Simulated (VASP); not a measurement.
# Ga2Sb2CO in VASP: a series of runs

The runs below take Ga2Sb2CO through single point, with PBE+D3(BJ).

Everything below comes from runs of VASP 6.6.1. Logs are shortened: lines on timing, memory, paths and dates and some standing lists are left out, and cuts for length are marked.

## 1. The cell of the first run

The cell holds a slab with vacuum, 6 atoms: a = 4.334 Å, b = 4.334 Å, c = 23.620 Å, α = 90.00°, β = 90.00°, γ = 120.00°.

## 2. Single point, PBE+D3(BJ)

INCAR reads:

```
  ALGO = Normal
  DIPOL = 0.5 0.5 0.352
  EDIFF = 1E-7
  ENCUT = 520
  GGA = PE
  IDIPOL = 3
  ISIF = 2
  ISMEAR = 0
  IVDW = 12
  LASPH = T
  LCHARG = F
  LDIPOL = T
  LREAL = F
  LWAVE = F
  NBANDS = 32
  NELM = 80
  PREC = Accurate
  SIGMA = 0.1
```

KPOINTS reads:

```
k-points
0
Gamma
  6 6 1
```

POSCAR reads:

```
Ga2Sb2CO
1.0
    4.3343814647      0.0000000000      0.0000000000
   -2.1671907324      3.7536844581      0.0000000000
    0.0000000000      0.0000000000     23.6197422994
Sb Ga O C
2 2 1 1
Direct
    0.0000000000      0.0000000000      0.1693498578
    0.3333333333      0.6666666667      0.3259656336
    0.3333333333      0.6666666667      0.2068080104
    0.6666666667      0.3333333333      0.3585874135
    0.7777777778      0.5555555556      0.5025347927
    0.7777777778      0.5555555556      0.5512228768
```

Potentials or basis: VASP PAW PBE potentials, release 64 (Sb, Ga_d, O, C).

On the command line:

```
cat potpaw_PBE.64/Sb/POTCAR potpaw_PBE.64/Ga_d/POTCAR potpaw_PBE.64/O/POTCAR potpaw_PBE.64/C/POTCAR > POTCAR
mpirun -np 1 vasp_std > vasp.out
```

OUTCAR:

```text
EDIFF = 1E-7
   ENCUT = 520
   GGA = PE
   ISIF = 2
   ISMEAR = 0
   IVDW = 12
   LASPH = T
   LREAL = F
   NELM = 80
   PREC = Accurate
 IVDW          = 12

 ion  position               nearest neighbor table
   1  0.000  0.000  0.169-   3 2.65   3 2.65   3 2.65
   2  0.333  0.667  0.326-   4 2.62   4 2.62   4 2.62   3 2.81
   3  0.333  0.667  0.207-   1 2.65   1 2.65   1 2.65   2 2.81
   4  0.667  0.333  0.359-   2 2.62   2 2.62   2 2.62
   5  0.778  0.556  0.503-   6 1.15
   6  0.778  0.556  0.551-   5 1.15

  LATTYP: Found a hexagonal cell.
 ALAT       =     4.3343814647
 C/A-ratio  =     5.4493916818

  Lattice vectors:

 A1 = (   4.3343814647,   0.0000000000,   0.0000000000)
 A2 = (  -2.1671907324,   3.7536844581,   0.0000000000)
 A3 = (   0.0000000000,   0.0000000000,  23.6197422994)

Analysis of symmetry for initial positions (statically):
=====================================================================
 Subroutine PRICEL returns:
 Original cell was already a primitive cell.

 Routine SETGRP: Setting up the symmetry group for a
 hexagonal supercell.

 Subroutine GETGRP returns: Found  2 space group operations
 (whereof  2 operations were pure point group operations)
 out of a pool of 24 trial point group operations.

The static configuration has the point symmetry C_1h.

Analysis of symmetry for dynamics (positions and initial velocities):
=====================================================================
 Subroutine PRICEL returns:
 Original cell was already a primitive cell.

 Routine SETGRP: Setting up the symmetry group for a
 hexagonal supercell.

 Subroutine GETGRP returns: Found  2 space group operations
 (whereof  2 operations were pure point group operations)
 out of a pool of 24 trial point group operations.

The dynamic configuration has the point symmetry C_1h.

 Subroutine INISYM returns: Found  2 space group operations
 (whereof  2 operations are pure point group operations),
 and found     1 'primitive' translations

----------------------------------------------------------------------------------------

                                     Primitive cell

  volume of cell :     384.2909

  direct lattice vectors                    reciprocal lattice vectors
     4.334381465  0.000000000  0.000000000     0.230713427  0.133202459  0.000000000
    -2.167190732  3.753684458  0.000000000     0.000000000  0.266404918  0.000000000
     0.000000000  0.000000000 23.619742299     0.000000000  0.000000000  0.042337464

  length of vectors
     4.334381465  4.334381465 23.619742299     0.266404918  0.266404918  0.042337464

  position of ions in fractional coordinates (direct lattice)
     0.000000000  0.000000000  0.169349858
     0.333333333  0.666666667  0.325965634
     0.333333333  0.666666667  0.206808010
     0.666666667  0.333333333  0.358587413
     0.777777778  0.555555556  0.502534793
     0.777777778  0.555555556  0.551222877

  ion indices of the primitive-cell ions
   primitive index   ion index
                 1           1
                 2           2
                 3           3
                 4           4
                 5           5
                 6           6

----------------------------------------------------------------------------------------

 KPOINTS: k-points

Automatic generation of k-mesh.
 Grid dimensions read from file:
 generate k-points for:    6    6    1

 Generating k-lattice:

  Cartesian coordinates                     Fractional coordinates (reciprocal lattice)
     0.038452238  0.022200410  0.000000000     0.166666667  0.000000000  0.000000000
     0.000000000  0.044400820  0.000000000     0.000000000  0.166666667  0.000000000
     0.000000000  0.000000000  0.042337464     0.000000000  0.000000000  1.000000000

  Length of vectors
     0.044400820  0.044400820  0.042337464

  Shift w.r.t. Gamma in fractional coordinates (k-lattice)
     0.000000000  0.000000000  0.000000000

 Subroutine IBZKPT returns following result:
 ===========================================

 Found     13 irreducible k-points:

 Following reciprocal coordinates:
            Coordinates               Weight
  0.000000  0.000000  0.000000      1.000000
  0.166667  0.000000  0.000000      4.000000
  0.000000  0.166667  0.000000      2.000000
  0.333333  0.000000  0.000000      4.000000
  0.000000  0.333333  0.000000      2.000000
  0.500000  0.000000  0.000000      2.000000
  0.000000  0.500000  0.000000      1.000000
  0.166667  0.166667  0.000000      4.000000
 -0.333333  0.166667  0.000000      2.000000
  0.333333  0.166667  0.000000      4.000000
 -0.166667  0.500000  0.000000      4.000000
  0.500000  0.333333  0.000000      4.000000
  0.333333  0.333333  0.000000      2.000000
   k-points           NKPTS =     13   k-points in BZ     NKDIM =     13   number of bands    NBANDS=     32
   number of dos      NEDOS =    301   number of ions     NIONS =      6
   total plane-waves  NPLWV = 184320
   dimension x,y,z NGX =    32 NGY =   32 NGZ =  180
   dimension x,y,z NGXF=    64 NGYF=   64 NGZF=  360
   ions per type =               2   2   1   1
   NGX,Y,Z   is equivalent  to a cutoff of  12.27, 12.27, 12.67 a.u.
   NGXF,Y,Z  is equivalent  to a cutoff of  24.55, 24.55, 25.34 a.u.
 SYSTEM =  unknown system
   PREC   = accura    normal or accurate (medium, high low for compatibility)
   ISTART =      0    job   : 0-new  1-cont  2-samecut
   ICHARG =      2    charge: 1-file 2-atom 10-const
   ISPIN  =      1    spin polarized calculation?
   LNONCOLLINEAR =      F non collinear calculations
   LSORBIT =      F    spin-orbit coupling
   LASPH  =      T    aspherical Exc in radial PAW
   ENCUT  =  520.0 eV  38.22 Ry    6.18 a.u.   8.06  8.06 43.92*2*pi/ulx,y,z
   NELM   =     80;   NELMIN=  2; NELMDL= -5     # of ELM steps
   EDIFF  = 0.1E-06   stopping-criterion for ELM
   LREAL  =      F    real-space projection
   EDIFFG = 0.1E-05   stopping-criterion for IOM
   NSW    =      0    number of steps for IOM
   IBRION =     -1    ionic relax: 0-MD 1-quasi-New 2-CG
   NFREE  =      0    steps in history (QN), initial steepest desc. (CG)
   ISIF   =      2    stress and relaxation
   ISYM   =      2    0-nonsym 1-usesym 2-fastsym
   POTIM  = 0.5000    time-step for ionic-motion
   TEBEG  =    0.0;   TEEND  =   0.0 temperature during run
   PSTRESS=    0.0 pullay stress
   NELECT =      46.0000    total number of electrons
   NUPDOWN=      -1.0000    fix difference up-down
   EMIN   =  10.00;   EMAX   =-10.00  energy-range for DOS
   EFERMI =   0.00;   METHOD = LEGACY
   ISMEAR =     0;   SIGMA  =   0.10  broadening in eV -4-tet -1-fermi 0-gaus
   EFERMI_NEDOS =   21; number of points for ismear=-14 and -15
   IALGO  =     38    algorithm
   IMIX   =      4    mixing-type and parameters
     AMIX     =   0.40;   BMIX     =  1.00
     AMIX_MAG =   1.60;   BMIX_MAG =  1.00
  volume/ion in A,a.u.               =      64.05       432.22
  Fermi-wavevector in a.u.,A,eV,Ry     =   0.806815  1.524660  8.856724  0.650951
  Thomas-Fermi vector in A             =   1.915318
   LORBIT       =      0    0 simple, 1 ext, 2 COOP (PROOUT), +10 PAW based schemes
   GGA     = PE    functional components
   LHFCALC =     F    Hartree Fock is set to
   AEXX    =    0.0000 exact exchange contribution
   IVDW    =    12    specifies the selected vdW correction
   LEPSILON=     F    determine dielectric tensor
   LRPA    =     F    only Hartree local field effects (RPA)
 non-spin polarized calculation
 Gauss-broadening in eV      SIGMA  =   0.10
  energy-cutoff  :      520.00
  volume of cell :      384.29
 maximum number of plane-waves:     10378
   NGX = 17   NGY = 17   NGZ = 87

 dipolmoment           0.000000      0.000000      0.000050 electrons x Angstroem

 number of electron      46.0000008 magnetization

 dipolmoment           0.000000      0.000000     -0.111878 electrons x Angstroem

 Free energy of the ion-electron system (eV)
  ---------------------------------------------------
  ext. energy  EPLUGINS =         0.00000000
  ---------------------------------------------------
  free energy    TOTEN  =       -28.25705104 eV

  energy without entropy =      -28.25050581  energy(sigma->0) =      -28.25377843

 E-fermi :  -0.9057     XC(G=0):  -4.1447

 val. band max:       -0.9279062529   @ k =   0.0000   0.0000   0.0000
 cond. band min:      -0.8740324801   @ k =   0.3333   0.3333   0.0000
 fundamental gap:      0.0538737728
 Fermi energy:        -0.9056858629

 k-point     1 :       0.0000    0.0000    0.0000
  band No.  band energies     occupation
      1     -26.9533      2.00000
      2     -16.4934      2.00000
      3     -16.4468      2.00000
      4     -16.4459      2.00000
      5     -16.3842      2.00000
      6     -16.3835      2.00000
[... 24 lines left out ...]
     31       2.3604      0.00000
     32       2.6748      0.00000

 k-point     2 :       0.1667    0.0000    0.0000
  band No.  band energies     occupation
      1     -26.9516      2.00000
      2     -16.4896      2.00000
      3     -16.4505      2.00000
      4     -16.4467      2.00000
      5     -16.3864      2.00000
      6     -16.3795      2.00000
[... 24 lines left out ...]
     31       2.8862      0.00000
     32       2.9490      0.00000

 k-point     3 :       0.0000    0.1667    0.0000
  band No.  band energies     occupation
      1     -26.9516      2.00000
      2     -16.4897      2.00000
      3     -16.4511      2.00000
      4     -16.4461      2.00000
      5     -16.3859      2.00000
      6     -16.3800      2.00000
[... 24 lines left out ...]
     31       2.8998      0.00000
     32       2.9108      0.00000

 k-point     4 :       0.3333    0.0000    0.0000
  band No.  band energies     occupation
      1     -26.9482      2.00000
      2     -16.4824      2.00000
      3     -16.4589      2.00000
      4     -16.4471      2.00000
      5     -16.3911      2.00000
      6     -16.3710      2.00000
[... 24 lines left out ...]
     31       3.6869      0.00000
     32       3.8720      0.00000

 k-point     5 :       0.0000    0.3333    0.0000
  band No.  band energies     occupation
      1     -26.9482      2.00000
      2     -16.4827      2.00000
      3     -16.4593      2.00000
      4     -16.4465      2.00000
      5     -16.3906      2.00000
      6     -16.3715      2.00000
[... 24 lines left out ...]
     31       3.6855      0.00000
     32       3.8710      0.00000

 k-point     6 :       0.5000    0.0000    0.0000
  band No.  band energies     occupation
      1     -26.9464      2.00000
      2     -16.4792      2.00000
      3     -16.4627      2.00000
      4     -16.4473      2.00000
      5     -16.3934      2.00000
      6     -16.3667      2.00000
[... 24 lines left out ...]
     31       3.9873      0.00000
     32       4.5420      0.00000

 k-point     7 :       0.0000    0.5000    0.0000
  band No.  band energies     occupation
      1     -26.9464      2.00000
      2     -16.4798      2.00000
      3     -16.4628      2.00000
      4     -16.4468      2.00000
      5     -16.3929      2.00000
      6     -16.3671      2.00000
[... 24 lines left out ...]
     31       4.0073      0.00000
     32       4.4765      0.00000

 k-point     8 :       0.1667    0.1667    0.0000
  band No.  band energies     occupation
      1     -26.9490      2.00000
      2     -16.4839      2.00000
      3     -16.4570      2.00000
      4     -16.4471      2.00000
      5     -16.3891      2.00000
      6     -16.3741      2.00000
[... 24 lines left out ...]
     31       3.1206      0.00000
     32       3.3322      0.00000

 k-point     9 :      -0.3333    0.1667    0.0000
  band No.  band energies     occupation
      1     -26.9490      2.00000
      2     -16.4838      2.00000
      3     -16.4565      2.00000
      4     -16.4476      2.00000
      5     -16.3896      2.00000
      6     -16.3737      2.00000
[... 24 lines left out ...]
     31       3.1053      0.00000
     32       3.3473      0.00000

 k-point    10 :       0.3333    0.1667    0.0000
  band No.  band energies     occupation
      1     -26.9465      2.00000
      2     -16.4776      2.00000
      3     -16.4630      2.00000
      4     -16.4483      2.00000
      5     -16.3921      2.00000
      6     -16.3684      2.00000
[... 24 lines left out ...]
     31       3.7719      0.00000
     32       4.1258      0.00000

 k-point    11 :      -0.1667    0.5000    0.0000
  band No.  band energies     occupation
      1     -26.9465      2.00000
      2     -16.4779      2.00000
      3     -16.4631      2.00000
      4     -16.4480      2.00000
      5     -16.3918      2.00000
      6     -16.3686      2.00000
[... 24 lines left out ...]
     31       3.8595      0.00000
     32       4.1568      0.00000

 k-point    12 :       0.5000    0.3333    0.0000
  band No.  band energies     occupation
      1     -26.9465      2.00000
      2     -16.4774      2.00000
      3     -16.4629      2.00000
      4     -16.4485      2.00000
      5     -16.3923      2.00000
      6     -16.3682      2.00000
[... 24 lines left out ...]
     31       3.7507      0.00000
     32       4.1070      0.00000

 k-point    13 :       0.3333    0.3333    0.0000
  band No.  band energies     occupation
      1     -26.9455      2.00000
      2     -16.4726      2.00000
      3     -16.4668      2.00000
      4     -16.4496      2.00000
      5     -16.3920      2.00000
      6     -16.3679      2.00000
[... 24 lines left out ...]
     31       4.3275      0.00000
     32       4.5852      0.00000

------------------------ aborting loop because EDIFF is reached ----------------------------------------

 vacuum level on the upper side and lower side of the slab       (xc-potential included)        -0.615         0.602

 Edisp (eV)   -0.98463

 E8    (eV) :    -0.4591

  FORCE on cell =-STRESS in cart. coord.  units (eV):
  Direction    XX          YY          ZZ          XY          YZ          ZX
  --------------------------------------------------------------------------------------
  -------------------------------------------------------------------------------------
  Total      -0.02589    -0.01497    -1.06144     0.00000     0.02490    -0.00000
  in kB      -0.10795    -0.06240    -4.42532     0.00000     0.10382    -0.00000
  external pressure =       -1.53 kB  Pullay stress =        0.00 kB

 VOLUME and BASIS-vectors are now :
 -----------------------------------------------------------------------------
  energy-cutoff  :      520.00
  volume of cell :      384.29
      direct lattice vectors                 reciprocal lattice vectors
     4.334381465  0.000000000  0.000000000     0.230713427  0.133202459  0.000000000
    -2.167190732  3.753684458  0.000000000     0.000000000  0.266404918  0.000000000
     0.000000000  0.000000000 23.619742299     0.000000000  0.000000000  0.042337464

 POSITION                                       TOTAL-FORCE (eV/Angst)
 -----------------------------------------------------------------------------------
      0.00000      0.00000      4.00000        -0.000000      0.001234      0.171914
     -0.00000      2.50246      7.69922         0.000000     -0.004381     -0.006383
     -0.00000      2.50246      4.88475         0.000000     -0.000113     -0.152988
      2.16719      1.25123      8.46974         0.000000     -0.007014     -0.016615
      2.16719      2.08538     11.86974        -0.000000      0.015978      0.699404
      2.16719      2.08538     13.01974         0.000000     -0.005705     -0.695331
 -----------------------------------------------------------------------------------
    total drift:                               -0.000002      0.000686      0.000919

  FREE ENERGIE OF THE ION-ELECTRON SYSTEM (eV)
  ---------------------------------------------------
  free  energy   TOTEN  =       -29.2416821376 eV

  energy  without entropy=      -29.2351368992  energy(sigma->0) =      -29.23840952

 vacuum level on the upper side and lower side of the slab         2.717         3.962
```

Wall time 2.2 min (1 thread of Intel Xeon 6975P-C (Granite Rapids), shared host); peak memory 0.53 GiB.

Results:

| Property | Result |
| --- | --- |
| Free energy | -29.2417 eV |
| Largest force | 0.700 eV/Å |
| Band gap on the k mesh | 0.05 eV (least direct gap 0.12 eV) |
| Dispersion energy per atom | -0.164 eV |

Forces on the atoms (eV/Å):
```
Sb   0.000  0.001  0.172
Sb   0.000 -0.004 -0.006
Ga   0.000  0.000 -0.153
Ga   0.000 -0.007 -0.017
O    0.000  0.016  0.699
C    0.000 -0.006 -0.695
```

Caveat: spin-orbit coupling is left out, which moves the levels of the heavy elements.

(Continued in part 2 of 2.)
